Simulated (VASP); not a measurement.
# K (Im-3m) in VASP: a series of runs

Runs on K. Level: PBEsol. Tasks: relaxation of cell and atoms, single point.

Everything below comes from runs of VASP 6.6.1. Logs are shortened: lines on timing, memory, paths and dates and some standing lists are left out, and cuts for length are marked.

### 1 The cell of the first run

The structure is cubic, space group Im-3m (No. 229). Conventional cell: a = 5.225 Å, b = 5.225 Å, c = 5.225 Å, α = 90.00°, β = 90.00°, γ = 90.00°.

### 2 Relaxation of cell and atoms, PBEsol

INCAR

```
PREC = Accurate ; ENCUT = 500
EDIFF = 1E-7 ; ISMEAR = -1
SIGMA = 0.1 ; LREAL = F
LASPH = T ; NELM = 120
ALGO = Normal ; ISIF = 3
LWAVE = F ; LCHARG = F
GGA = PS ; IBRION = 2
NSW = 80 ; EDIFFG = -0.01
GGA_COMPAT = F ; NELMIN = 4
```

KPOINTS

```
Automatic mesh
0
Gamma
  7 7 7
```

POSCAR

```
K
1.0
   -2.6125000000      2.6125000000      2.6125000000
    2.6125000000     -2.6125000000      2.6125000000
    2.6125000000      2.6125000000     -2.6125000000
K
1
Direct
    0.0000000000      0.0000000000      0.0000000000
```

Potentials or basis: VASP PAW PBE potentials, release 64 (K_sv).

On the command line:

```sh
> cat potpaw_PBE.64/K_sv/POTCAR > POTCAR
> mpirun -np 1 vasp_std > vasp.out
```

OUTCAR:

```text
PREC = Accurate
   ENCUT = 500
   EDIFF = 1E-7
   ISMEAR = -1
   LREAL = F
   LASPH = T
   NELM = 120
   ISIF = 3
   GGA = PS
   IBRION = 2
   NSW = 80
   EDIFFG = -0.01
   NELMIN = 4

 ion  position               nearest neighbor table
   1  0.000  0.000  0.000-

  LATTYP: Found a body centered cubic cell.
 ALAT       =     5.2250000000

  Lattice vectors:

 A1 = (  -2.6125000000,   2.6125000000,   2.6125000000)
 A2 = (   2.6125000000,  -2.6125000000,   2.6125000000)
 A3 = (   2.6125000000,   2.6125000000,  -2.6125000000)

Analysis of symmetry for initial positions (statically):
=====================================================================
 Subroutine PRICEL returns:
 Original cell was already a primitive cell.

 Routine SETGRP: Setting up the symmetry group for a
 body centered cubic supercell.

 Subroutine GETGRP returns: Found 48 space group operations
 (whereof 48 operations were pure point group operations)
 out of a pool of 48 trial point group operations.

The static configuration has the point symmetry O_h .

Analysis of symmetry for dynamics (positions and initial velocities):
=====================================================================
 Subroutine PRICEL returns:
 Original cell was already a primitive cell.

 Routine SETGRP: Setting up the symmetry group for a
 body centered cubic supercell.

 Subroutine GETGRP returns: Found 48 space group operations
 (whereof 48 operations were pure point group operations)
 out of a pool of 48 trial point group operations.

The dynamic configuration has the point symmetry O_h .

 Subroutine INISYM returns: Found 48 space group operations
 (whereof 48 operations are pure point group operations),
 and found     1 'primitive' translations

----------------------------------------------------------------------------------------

                                     Primitive cell

  volume of cell :      71.3229

  direct lattice vectors                    reciprocal lattice vectors
[... 136 lines left out ...]
  -------------------------------------------------------------------------------------
  Total       -0.0120947     -0.0120947     -0.0120947      0.0000000      0.0000000     -0.0000000
  in kB       -0.2716916     -0.2716916     -0.2716916      0.0000000      0.0000000     -0.0000000
  external PRESSURE =      -0.2716916 kB  Pullay stress =       0.0000000 kB

 VOLUME and BASIS-vectors are now :
 -----------------------------------------------------------------------------
  energy-cutoff  :      500.00
  volume of cell :       71.32
      direct lattice vectors                 reciprocal lattice vectors
    -2.612500000  2.612500000  2.612500000     0.000000000  0.191387560  0.191387560
     2.612500000 -2.612500000  2.612500000     0.191387560  0.000000000  0.191387560
     2.612500000  2.612500000 -2.612500000     0.191387560  0.191387560  0.000000000

 POSITION                                       TOTAL-FORCE (eV/Angst)
 -----------------------------------------------------------------------------------
      0.00000      0.00000      0.00000         0.000000      0.000000      0.000000
 -----------------------------------------------------------------------------------
    total drift:                               -0.000000      0.000000      0.000000

  FREE ENERGIE OF THE ION-ELECTRON SYSTEM (eV)
  ---------------------------------------------------
  free  energy   TOTEN  =        -1.1481056285 eV

  energy  without entropy=       -1.1232582438  energy(sigma->0) =       -1.13568194

--------------------------------------- Ionic step        2  -------------------------------------------

 number of electron       9.0000000 magnetization

 Free energy of the ion-electron system (eV)
  ---------------------------------------------------
  ext. energy  EPLUGINS =         0.00000000
  ---------------------------------------------------
  free energy    TOTEN  =        -1.14812451 eV

  energy without entropy =       -1.12329516  energy(sigma->0) =       -1.13570984

 E-fermi :  -0.0993     XC(G=0):  -5.7777

 val. band max:       -0.1756842389   @ k =  -0.2857   0.4286   0.1429
 cond. band min:       0.0274431988   @ k =  -0.4286   0.4286   0.1429
 fundamental gap:      0.2031274377
 Fermi energy:        -0.0992938326

 k-point     1 :       0.0000    0.0000    0.0000
  band No.  band energies     occupation
      1     -32.0695      2.00000
      2     -15.5768      2.00000
      3     -15.5768      2.00000
      4     -15.5768      2.00000
      5      -2.3018      2.00000
      6       4.2308      0.00000
      7       4.2308      0.00000
      8       4.2308      0.00000
[... 199 lines left out ...]
 k-point    20 :      -0.4286    0.4286    0.4286
  band No.  band energies     occupation
      1     -32.0611      2.00000
      2     -15.6317      2.00000
      3     -15.6293      2.00000
      4     -15.6293      2.00000
      5       1.2618      0.00000
      6       1.6639      0.00000
      7       3.4270      0.00000
      8       3.4271      0.00000

------------------------ aborting loop because EDIFF is reached ----------------------------------------

  FORCE on cell =-STRESS in cart. coord.  units (eV):
  Direction    XX          YY          ZZ          XY          YZ          ZX
  --------------------------------------------------------------------------------------
  -------------------------------------------------------------------------------------
  Total       -0.0092021     -0.0092021     -0.0092021     -0.0000000      0.0000000     -0.0000000
  in kB       -0.2070755     -0.2070755     -0.2070755     -0.0000000      0.0000000     -0.0000000
  external PRESSURE =      -0.2070755 kB  Pullay stress =       0.0000000 kB

 VOLUME and BASIS-vectors are now :
 -----------------------------------------------------------------------------
  energy-cutoff  :      500.00
  volume of cell :       71.20
      direct lattice vectors                 reciprocal lattice vectors
    -2.610975660  2.610975660  2.610975660     0.000000000  0.191499296  0.191499296
     2.610975660 -2.610975660  2.610975660     0.191499296  0.000000000  0.191499296
     2.610975660  2.610975660 -2.610975660     0.191499296  0.191499296  0.000000000

 POSITION                                       TOTAL-FORCE (eV/Angst)
 -----------------------------------------------------------------------------------
      0.00000      0.00000      0.00000        -0.000000      0.000000      0.000000
 -----------------------------------------------------------------------------------
    total drift:                               -0.000000      0.000000      0.000000

  FREE ENERGIE OF THE ION-ELECTRON SYSTEM (eV)
  ---------------------------------------------------
  free  energy   TOTEN  =        -1.1481245091 eV

  energy  without entropy=       -1.1232951642  energy(sigma->0) =       -1.13570984

 reached required accuracy - stopping structural energy minimisation
```

CONTCAR:

```text
K
   1.00000000000000
    -2.6109756596026763    2.6109756596026763    2.6109756596026763
     2.6109756596026763   -2.6109756596026763    2.6109756596026763
     2.6109756596026763    2.6109756596026763   -2.6109756596026763
  K
     1
Direct
     0.0000000000000000    0.0000000000000000    0.0000000000000000

  0.00000000E+00  0.00000000E+00  0.00000000E+00
```

Wall time 23 s (1 thread of Intel Xeon 8481C, shared host); peak memory 0.2 GiB.

What came out:

```
Free energy                           : -1.1481 eV
Relaxed volume                        : 71.20 Å³/atom
Relaxed cell                          : a = 4.522 Å, b = 4.522 Å, c = 4.522 Å, α = 109.47°, β = 109.47°, γ = 109.47°
Space group after relaxing (to 0.1 Å) : Im-3m (No. 229)
Energy gained by relaxing             : 0.0 meV/atom
Ionic steps                           : 2
Pressure after relaxing               : 0.0 GPa
Band gap on the k mesh                : zero (an odd number of electrons rules out a gap without spin polarisation)
```

Final structure:
```
CELL_PARAMETERS angstrom
-2.61098 2.61098 2.61098
2.61098 -2.61098 2.61098
2.61098 2.61098 -2.61098
ATOMIC_POSITIONS crystal
K 0.00000 0.00000 0.00000
```

Levels at points of the mesh, in eV from the Fermi level:
```tsv
k point	band 2	band 3	band 4	band 5	band 6	band 7	band 8
(0.00, 0.00, 0.00)	-15.48	-15.48	-15.48	-2.20	4.33	4.33	4.33
```

Caveat: the PAW data sets were made with another functional, which shifts forces and pressure a little.

### 3 Single point, PBEsol

This run uses another cell than the first one, of 26.64 Å³/atom.

INCAR

```
SYSTEM = K
PREC = Accurate ; ENCUT = 500
EDIFF = 1E-6 ; ISMEAR = -1
SIGMA = 0.1 ; LREAL = .False.
LASPH = .True. ; NELM = 120
ALGO = Normal ; ISIF = 2
LWAVE = .False. ; LCHARG = .False.
GGA = PS ; NBANDS = 10
GGA_COMPAT = .False.
```

KPOINTS

```
regular mesh
0
Gamma
  7 7 7
  0 0 0
```

POSCAR

```
K
1.0
   -1.8814384457      1.8814384457      1.8814384457
    1.8814384457     -1.8814384457      1.8814384457
    1.8814384457      1.8814384457     -1.8814384457
K
1
Direct
    0.0000000000      0.0000000000      0.0000000000
```

Potentials or basis: VASP PAW PBE potentials, release 64 (K_sv).

On the command line:

```sh
> cat potpaw_PBE.64/K_sv/POTCAR > POTCAR
> mpirun -np 1 vasp_std > vasp.out
```

It took 4.2 s on 1 thread of Intel Xeon (Emerald Rapids), shared host; peak memory 0.13 GiB.

The run converged. Its results:

```
Free energy            : 0.2097 eV
Pressure               : 20.1 GPa
Band gap on the k mesh : zero (an odd number of electrons rules out a gap without spin polarisation)
```

Levels at points of the mesh, in eV from the Fermi level:
```csv
k point,band 2,band 3,band 4,band 5,band 6,band 7
"(0.00, 0.00, 0.00)",-15.27,-15.27,-15.27,-3.50,4.62,4.62
```

Caveat: the cell stands under pressure; the PAW data sets were made with another functional, which shifts forces and pressure a little.

The gap in the log of VASP goes by the Fermi energy; the results here count the filled bands.